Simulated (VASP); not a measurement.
# MgI2 (P-3m1) in VASP: further runs

The runs below take MgI2 through single point, with r2SCAN, PBE.

Program: VASP 6.6.1. These are calculated values, not measurements. Logs are shortened: lines on timing, memory, paths and dates and some standing lists are left out, and cuts for length are marked.

### 1 The cell of the first run

Symmetry: P-3m1, No. 164, trigonal system. Conventional cell: a = 4.157 Å, b = 4.157 Å, c = 6.876 Å, α = 90.00°, β = 90.00°, γ = 120.00°. Within 3.8 Å of Mg (site symmetry -3m) lie 6 I at 2.92 Å. I (site symmetry 3m) has 3 Mg at 2.92 Å within 3.8 Å.

### 2 Single point, r2SCAN

POSCAR reads:

```
MgI2
1.0
    4.1566377955      0.0000000000      0.0000000000
   -2.0783188977      3.5997539252      0.0000000000
    0.0000000000      0.0000000000      6.8756120274
Mg I
1 2
Direct
    0.0000000000      0.0000000000      0.0000000000
    0.3333333333      0.6666666667      0.2425739793
    0.6666666667      0.3333333333      0.7574260207
```

INCAR.step1 reads:

```
SYSTEM = MgI2
  ALGO = Normal
  EDIFF = 1E-5
  ENCUT = 660
  GGA = PE
  GGA_COMPAT = .False.
  ISMEAR = 0
  LASPH = .True.
  LCHARG = .False.
  LREAL = .False.
  LWAVE = .True.
  NBANDS = 15
  NELM = 120
  PREC = Accurate
  SIGMA = 0.01
```

INCAR.step2 reads:

```
SYSTEM = MgI2
  ALGO = Normal
  EDIFF = 1E-6
  ENCUT = 660
  GGA_COMPAT = .False.
  ISIF = 2
  ISMEAR = 0
  ISTART = 1
  LASPH = .True.
  LCHARG = .False.
  LMIXTAU = .True.
  LREAL = .False.
  LWAVE = .False.
  METAGGA = R2SCAN
  NBANDS = 15
  NELM = 120
  PREC = Accurate
  SIGMA = 0.01
```

KPOINTS reads:

```
k-points
0
Gamma
  6 6 2
  0 0 0
```

Potentials or basis: VASP PAW PBE potentials, release 64 (Mg, I).

Launch:

```
$ cat potpaw_PBE.64/Mg/POTCAR potpaw_PBE.64/I/POTCAR > POTCAR
$ cp INCAR.step1 INCAR
$ mpirun -np 1 vasp_std > vasp.out
$ cp INCAR.step2 INCAR
$ mpirun -np 1 vasp_std > vasp.out
```

OUTCAR:

```text
SYSTEM = MgI2
   EDIFF = 1E-6
   ENCUT = 660
   ISIF = 2
   ISMEAR = 0
   ISTART = 1
   LASPH = .True.
   LREAL = .False.
   METAGGA = R2SCAN
   NELM = 120
   PREC = Accurate

 ion  position               nearest neighbor table
   1  0.000  0.000  0.000-   2 2.92   3 2.92   2 2.92   3 2.92   3 2.92   2 2.92
   2  0.333  0.667  0.243-   1 2.92   1 2.92   1 2.92
   3  0.667  0.333  0.757-   1 2.92   1 2.92   1 2.92

  LATTYP: Found a hexagonal cell.
 ALAT       =     4.1566377955
 C/A-ratio  =     1.6541282560

  Lattice vectors:

 A1 = (   4.1566377955,   0.0000000000,   0.0000000000)
 A2 = (  -2.0783188977,   3.5997539252,   0.0000000000)
 A3 = (   0.0000000000,   0.0000000000,   6.8756120274)

Analysis of symmetry for initial positions (statically):
=====================================================================
 Subroutine PRICEL returns:
 Original cell was already a primitive cell.

 Routine SETGRP: Setting up the symmetry group for a
 hexagonal supercell.

 Subroutine GETGRP returns: Found 12 space group operations
 (whereof 12 operations were pure point group operations)
 out of a pool of 24 trial point group operations.

The static configuration has the point symmetry D_3d.

Analysis of symmetry for dynamics (positions and initial velocities):
=====================================================================
 Subroutine PRICEL returns:
 Original cell was already a primitive cell.

 Routine SETGRP: Setting up the symmetry group for a
 hexagonal supercell.

 Subroutine GETGRP returns: Found 12 space group operations
 (whereof 12 operations were pure point group operations)
 out of a pool of 24 trial point group operations.

The dynamic configuration has the point symmetry D_3d.

 Subroutine INISYM returns: Found 12 space group operations
 (whereof 12 operations are pure point group operations),
 and found     1 'primitive' translations

----------------------------------------------------------------------------------------

                                     Primitive cell

  volume of cell :     102.8789

  direct lattice vectors                    reciprocal lattice vectors
     4.156637796  0.000000000  0.000000000     0.240579057  0.138898383  0.000000000
    -2.078318898  3.599753925  0.000000000     0.000000000  0.277796766  0.000000000
     0.000000000  0.000000000  6.875612027     0.000000000  0.000000000  0.145441598

  length of vectors
     4.156637796  4.156637795  6.875612027     0.277796766  0.277796766  0.145441598

  position of ions in fractional coordinates (direct lattice)
     0.000000000  0.000000000  0.000000000
     0.333333333  0.666666667  0.242573979
     0.666666667  0.333333333  0.757426021

  ion indices of the primitive-cell ions
   primitive index   ion index
                 1           1
                 2           2
                 3           3

----------------------------------------------------------------------------------------

 KPOINTS: k-points

Automatic generation of k-mesh.
 Grid dimensions read from file:
 generate k-points for:    6    6    2

 Generating k-lattice:

  Cartesian coordinates                     Fractional coordinates (reciprocal lattice)
     0.040096509  0.023149731  0.000000000     0.166666667  0.000000000  0.000000000
     0.000000000  0.046299461  0.000000000     0.000000000  0.166666667  0.000000000
     0.000000000  0.000000000  0.072720799     0.000000000  0.000000000  0.500000000

  Length of vectors
     0.046299461  0.046299461  0.072720799

  Shift w.r.t. Gamma in fractional coordinates (k-lattice)
     0.000000000  0.000000000  0.000000000

 Subroutine IBZKPT returns following result:
 ===========================================

 Found     14 irreducible k-points:

 Following reciprocal coordinates:
            Coordinates               Weight
  0.000000  0.000000  0.000000      1.000000
  0.166667  0.000000  0.000000      6.000000
  0.333333  0.000000  0.000000      6.000000
  0.500000  0.000000  0.000000      3.000000
  0.166667  0.166667  0.000000      6.000000
  0.333333  0.166667  0.000000     12.000000
  0.333333  0.333333  0.000000      2.000000
  0.000000  0.000000  0.500000      1.000000
  0.166667  0.000000  0.500000      6.000000
  0.333333  0.000000  0.500000      6.000000
  0.500000  0.000000  0.500000      3.000000
  0.166667  0.166667  0.500000      6.000000
  0.333333  0.166667  0.500000     12.000000
  0.333333  0.333333  0.500000      2.000000
   k-points           NKPTS =     14   k-points in BZ     NKDIM =     14   number of bands    NBANDS=     15
   number of dos      NEDOS =    301   number of ions     NIONS =      3
   total plane-waves  NPLWV =  77760
   dimension x,y,z NGX =    36 NGY =   36 NGZ =   60
   dimension x,y,z NGXF=    72 NGYF=   72 NGZF=  120
   ions per type =               1   2
   NGX,Y,Z   is equivalent  to a cutoff of  14.40, 14.40, 14.51 a.u.
   NGXF,Y,Z  is equivalent  to a cutoff of  28.80, 28.80, 29.01 a.u.
 SYSTEM =  MgI2
   PREC   = accura    normal or accurate (medium, high low for compatibility)
   ISTART =      1    job   : 0-new  1-cont  2-samecut
   ICHARG =      0    charge: 1-file 2-atom 10-const
   ISPIN  =      1    spin polarized calculation?
   LNONCOLLINEAR =      F non collinear calculations
   LSORBIT =      F    spin-orbit coupling
   LASPH  =      T    aspherical Exc in radial PAW
   ENCUT  =  660.0 eV  48.51 Ry    6.96 a.u.   8.71  8.71 14.40*2*pi/ulx,y,z
   NELM   =    120;   NELMIN=  2; NELMDL=  0     # of ELM steps
   EDIFF  = 0.1E-05   stopping-criterion for ELM
   LREAL  =      F    real-space projection
   EDIFFG = 0.1E-04   stopping-criterion for IOM
   NSW    =      0    number of steps for IOM
   IBRION =     -1    ionic relax: 0-MD 1-quasi-New 2-CG
   NFREE  =      0    steps in history (QN), initial steepest desc. (CG)
   ISIF   =      2    stress and relaxation
   ISYM   =      2    0-nonsym 1-usesym 2-fastsym
   POTIM  = 0.5000    time-step for ionic-motion
   TEBEG  =    0.0;   TEEND  =   0.0 temperature during run
   PSTRESS=    0.0 pullay stress
   NELECT =      16.0000    total number of electrons
   NUPDOWN=      -1.0000    fix difference up-down
   EMIN   =  10.00;   EMAX   =-10.00  energy-range for DOS
   EFERMI =   0.00;   METHOD = LEGACY
   ISMEAR =     0;   SIGMA  =   0.01  broadening in eV -4-tet -1-fermi 0-gaus
   EFERMI_NEDOS =   21; number of points for ismear=-14 and -15
   IALGO  =     38    algorithm
   IMIX   =      4    mixing-type and parameters
     AMIX     =   0.40;   BMIX     =  1.00
     AMIX_MAG =   1.60;   BMIX_MAG =  1.00
  volume/ion in A,a.u.               =      34.29       231.42
  Fermi-wavevector in a.u.,A,eV,Ry     =   0.880385  1.663687 10.545576  0.775078
  Thomas-Fermi vector in A             =   2.000738
   LORBIT       =      0    0 simple, 1 ext, 2 COOP (PROOUT), +10 PAW based schemes
   METAGGA = R2SCAN    functional components
   LHFCALC =     F    Hartree Fock is set to
   AEXX    =    0.0000 exact exchange contribution
   IVDW    =     0    specifies the selected vdW correction
   LEPSILON=     F    determine dielectric tensor
   LRPA    =     F    only Hartree local field effects (RPA)
 non-spin polarized calculation
 Gauss-broadening in eV      SIGMA  =   0.01
  energy-cutoff  :      660.00
  volume of cell :      102.88
 maximum number of plane-waves:      3980
 NGX is ok and might be reduce to    36
   NGX = 17   NGY = 17   NGZ = 29

 number of electron      16.0000001 magnetization

 Free energy of the ion-electron system (eV)
  ---------------------------------------------------
  ext. energy  EPLUGINS =         0.00000000
  ---------------------------------------------------
  free energy    TOTEN  =       -56.92844834 eV

  energy without entropy =      -56.92844834  energy(sigma->0) =      -56.92844834

 E-fermi :   2.0777     XC(G=0):  -8.5557

 val. band max:        2.0000732432   @ k =   0.0000   0.0000   0.0000
 cond. band min:       6.1337601829   @ k =   0.5000   0.0000   0.5000
 fundamental gap:      4.1336869398
 Fermi energy:         2.0776527139

 k-point     1 :       0.0000    0.0000    0.0000
  band No.  band energies     occupation
      1     -10.4502      2.00000
      2      -9.6981      2.00000
      3      -1.5648      2.00000
      4       1.5129      2.00000
      5       1.5129      2.00000
      6       1.9116      2.00000
      7       1.9116      2.00000
      8       2.0001      2.00000
      9       6.4832      0.00000
     10       7.4187      0.00000
     11       9.2857      0.00000
     12       9.2857      0.00000
     13      10.0999      0.00000
     14      10.7541      0.00000
     15      10.7541      0.00000

 k-point     2 :       0.1667    0.0000    0.0000
  band No.  band energies     occupation
      1     -10.3016      2.00000
      2      -9.6224      2.00000
      3      -1.3625      2.00000
      4       0.5374      2.00000
      5       1.0743      2.00000
      6       1.2033      2.00000
      7       1.8507      2.00000
      8       1.8987      2.00000
      9       7.2954      0.00000
     10       8.0377      0.00000
     11       8.8364      0.00000
     12       9.6711      0.00000
     13       9.8129      0.00000
     14      10.6022      0.00000
     15      11.1528      0.00000
[... 185 lines left out ...]
      3      -1.4508      2.00000
      4      -1.0160      2.00000
      5       0.0289      2.00000
      6       0.4290      2.00000
      7       1.2659      2.00000
      8       1.3980      2.00000
      9       6.8913      0.00000
     10       8.1509      0.00000
     11       8.8481      0.00000
     12       9.4838      0.00000
     13       9.7369      0.00000
     14      10.8345      0.00000
     15      11.8911      0.00000

 k-point    14 :       0.3333    0.3333    0.5000
  band No.  band energies     occupation
      1      -9.5139      2.00000
      2      -9.5139      2.00000
      3      -1.1741      2.00000
      4      -0.8167      2.00000
      5      -0.8167      2.00000
      6      -0.2538      2.00000
      7       1.4286      2.00000
      8       1.4286      2.00000
      9       7.4310      0.00000
     10       8.3699      0.00000
     11       8.3699      0.00000
     12       9.8451      0.00000
     13      10.9617      0.00000
     14      11.2242      0.00000
     15      11.4518      0.00000

------------------------ aborting loop because EDIFF is reached ----------------------------------------

  FORCE on cell =-STRESS in cart. coord.  units (eV):
  Direction    XX          YY          ZZ          XY          YZ          ZX
  --------------------------------------------------------------------------------------
  -------------------------------------------------------------------------------------
  Total        0.3257960      0.3257960      0.3570927      0.0000000     -0.0000000      0.0000000
  in kB        5.0737603      5.0737603      5.5611581      0.0000000     -0.0000000      0.0000000
  external PRESSURE =       5.2362262 kB  Pullay stress =       0.0000000 kB

 VOLUME and BASIS-vectors are now :
 -----------------------------------------------------------------------------
  energy-cutoff  :      660.00
  volume of cell :      102.88
      direct lattice vectors                 reciprocal lattice vectors
     4.156637796  0.000000000  0.000000000     0.240579057  0.138898383  0.000000000
    -2.078318898  3.599753925  0.000000000     0.000000000  0.277796766  0.000000000
     0.000000000  0.000000000  6.875612027     0.000000000  0.000000000  0.145441598

 POSITION                                       TOTAL-FORCE (eV/Angst)
 -----------------------------------------------------------------------------------
      0.00000      0.00000      0.00000         0.000000      0.000000      0.000000
     -0.00000      2.39984      1.66784        -0.000000     -0.000000     -0.043610
      2.07832      1.19992      5.20777        -0.000000      0.000000      0.043610
 -----------------------------------------------------------------------------------
    total drift:                                0.000000     -0.000000     -0.000000

  FREE ENERGIE OF THE ION-ELECTRON SYSTEM (eV)
  ---------------------------------------------------
  free  energy   TOTEN  =       -56.9284483447 eV

  energy  without entropy=      -56.9284483447  energy(sigma->0) =      -56.92844834
```

Wall time 2.7 min (1 thread of Intel Xeon 8481C, shared host); peak memory 0.3 GiB.

Results:

* Free energy: -56.9284 eV
* Pressure: 0.5 GPa
* Largest force: 0.044 eV/Å
* Band gap on the k mesh: 4.13 eV (least direct gap 4.48 eV)

Forces in eV/Å, atoms in the order of the input:
```
Mg   0.000  0.000  0.000
I    0.000  0.000 -0.044
I    0.000  0.000  0.044
```

Levels at points of the mesh, in eV from the valence-band top:
```tsv
k point	band 6	band 7	band 8	band 9	band 10	band 11
(0.00, 0.00, 0.00)	-0.09	-0.09	0.00	4.48	5.42	7.29
(0.50, 0.00, 0.00)	-1.43	-0.92	-0.48	4.20	5.96	6.01
(0.00, 0.00, 0.50)	-0.39	-0.19	-0.19	5.41	5.53	7.09
(0.50, 0.00, 0.50)	-1.14	-0.82	-0.73	4.13	5.77	6.23
```

Caveat: the k points lie up to 0.46 Å⁻¹ apart; the PAW data sets were made with another functional, which shifts forces and pressure a little; spin-orbit coupling is left out, which moves the levels of the heavy elements. r2SCAN opens gaps a little over a GGA but as a rule still falls short of measured ones.

### 3 Single point, PBE

INCAR reads:

```
SYSTEM = MgI2
PREC = Accurate
ENCUT = 600
EDIFF = 1E-6
ISMEAR = 0
SIGMA = 0.01
LREAL = .False.
LASPH = .True.
NELM = 120
ALGO = Normal
ISIF = 2
LWAVE = .False.
LCHARG = .False.
GGA = PE
NBANDS = 15
GGA_COMPAT = .False.
```

KPOINTS reads:

```
regular mesh
0
Gamma
  12 12 4
  0 0 0
```

POSCAR is that of step 2.

Potentials or basis: VASP PAW PBE potentials, release 64 (Mg, I).

Launch:

```
$ cat potpaw_PBE.64/Mg/POTCAR potpaw_PBE.64/I/POTCAR > POTCAR
$ mpirun -np 1 vasp_std > vasp.out
```

Wall time 1.9 min (1 thread of Intel Xeon (Emerald Rapids), shared host); peak memory 0.34 GiB.

The run converged. Its results:

| Quantity | Value |
| --- | --- |
| Free energy | -7.6993 eV |
| Pressure | 1.1 GPa |
| Band gap on the k mesh | 3.51 eV (least direct gap 3.68 eV) |

Stress tensor (GPa, compression positive):
```
1.00 0.00 0.00
0.00 1.00 0.00
0.00 0.00 1.22
```

Levels at points of the mesh, in eV from the valence-band top:
| k point | band 5 | band 6 | band 7 | band 8 | band 9 | band 10 | band 11 | band 12 |
| --- | --- | --- | --- | --- | --- | --- | --- | --- |
| (0.00, 0.00, 0.00) | -0.46 | -0.08 | -0.08 | 0.00 | 3.68 | 4.76 | 6.68 | 6.68 |
| (0.50, 0.00, 0.00) | -1.86 | -1.39 | -0.91 | -0.46 | 3.62 | 5.32 | 5.51 | 6.93 |
| (0.00, 0.00, 0.50) | -0.36 | -0.36 | -0.18 | -0.18 | 4.63 | 4.85 | 6.50 | 6.50 |
| (0.50, 0.00, 0.50) | -1.22 | -1.13 | -0.80 | -0.70 | 3.52 | 5.20 | 5.68 | 6.06 |

Caveat: spin-orbit coupling is left out, which moves the levels of the heavy elements; this functional lacks dispersion, which binds layers or chains, so the pressure and a relaxed spacing across them are unreliable. A k mesh can miss the band edges.
